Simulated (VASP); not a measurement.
A run of VASP 6.6.1 is set up as follows.

The input INCAR:

```
SYSTEM = Al15CuN15
  PREC = Accurate
  ENCUT = 520
  EDIFF = 1E-6
  ISMEAR = -1
  SIGMA = 0.01
  LREAL = Auto
  LASPH = .TRUE.
  NELM = 120
  ALGO = Normal
  ISIF = 2
  LWAVE = .FALSE.
  LCHARG = .FALSE.
  GGA = PE
  NBANDS = 86
  NELECT = 130.0
  GGA_COMPAT = .FALSE.
```

Contents of KPOINTS:

```
regular mesh
0
G
  1 1 1
  0 0 0
```

The input POSCAR:

```
Al15CuN15
1.0
    6.2604124029      0.0000000578      0.0000000000
   -3.1302062515      5.4216761502      0.0000000000
    0.0000000000      0.0000000000     10.0361163407
Al Cu N
15 1 15
Direct
    0.3292549631      0.1666025473      0.1963399789
    0.3339603247      0.1620851940      0.7553261850
    0.1601267251      0.3358406296      0.9938745676
    0.3323902758      0.6678325284      0.2505646347
    0.1458590559      0.7923934851      0.5101323404
    0.3360309386      0.6604731693      0.7514222810
    0.1590366097      0.8219736920      0.9974135278
    0.8281865672      0.1636444112      0.2504711105
    0.7048951274      0.3509099249      0.5102206919
    0.8356736245      0.1600538371      0.7515729545
    0.6740308608      0.3369721320      0.9976066752
    0.8284194454      0.6673961229      0.2498665950
    0.6609589409      0.8358297409      0.5023034455
    0.8295172269      0.6668299829      0.7524610620
    0.6636866190      0.8321776865      1.0013125789
    0.1545472683      0.3428042111      0.5117962645
    0.1614771340      0.3347396504      0.1874167841
    0.3315899283      0.1645302404      0.9509366211
    0.1714087574      0.3243037994      0.7054608620
    0.3398477561      0.6888297271      0.4352496143
    0.1597758121      0.8265594609      0.1893958478
    0.3318039475      0.6686754538      0.9401702078
    0.1674101826      0.8284780865      0.6932114843
    0.8080063227      0.1567412204      0.4351671469
    0.6691267392      0.3357934235      0.1894575685
    0.8271076519      0.1640454319      0.9402455277
    0.6677039646      0.3288659466      0.6932358762
    0.8282815669      0.6680479303      0.4410218749
    0.6648772036      0.8308638968      0.1892042015
    0.8288696587      0.6671577158      0.9396918788
    0.6666164311      0.8295045374      0.6909717291
```

Potentials or basis: VASP PAW PBE potentials, release 64 (Al, Cu, N).

The run is started by

```console
$ cat potpaw_PBE.64/Al/POTCAR potpaw_PBE.64/Cu/POTCAR potpaw_PBE.64/N/POTCAR > POTCAR
$ mpirun -np 1 vasp_gam > vasp.out
```

**Question.** Predict the largest force.

**Answer.** 0.862 eV/Å.

Forces on the atoms (eV/Å):
```
Al   0.297 -0.186  0.155
Al   0.385 -0.210 -0.680
Al  -0.076  0.043 -0.232
Al   0.005  0.026 -0.555
Al  -0.193  0.726 -0.391
Al   0.036  0.202 -0.360
Al  -0.143  0.149 -0.252
Al  -0.007 -0.026 -0.547
Al  -0.742 -0.209 -0.386
Al  -0.186 -0.136 -0.371
Al  -0.202  0.050 -0.280
Al   0.244 -0.141 -0.394
Al   0.136 -0.093 -0.286
Al   0.219 -0.142 -0.465
Al  -0.108  0.060 -0.539
Cu   0.064 -0.045 -0.080
N    0.067 -0.050  0.163
N    0.098 -0.063  0.727
N   -0.073  0.060  0.702
N    0.168  0.179  0.531
N   -0.138  0.361 -0.209
N    0.150 -0.287  0.287
N   -0.131 -0.023  0.547
N   -0.075 -0.230  0.540
N   -0.376 -0.033 -0.205
N    0.336  0.023  0.300
N   -0.033  0.122  0.547
N    0.437 -0.237  0.541
N   -0.214  0.138  0.563
N    0.290 -0.169  0.296
N   -0.233  0.141  0.333
```

Caveat: the k points lie up to 1.16 Å⁻¹ apart, too coarse for converged energies, forces and pressures; the cell carries a net charge on a neutralising background, which shifts energy and pressure.

The PBE single point behind this (31 atoms in its input) took 3.2 min of wall time on one MPI rank of Intel Xeon 8481C. The host was shared, so the time is rough.
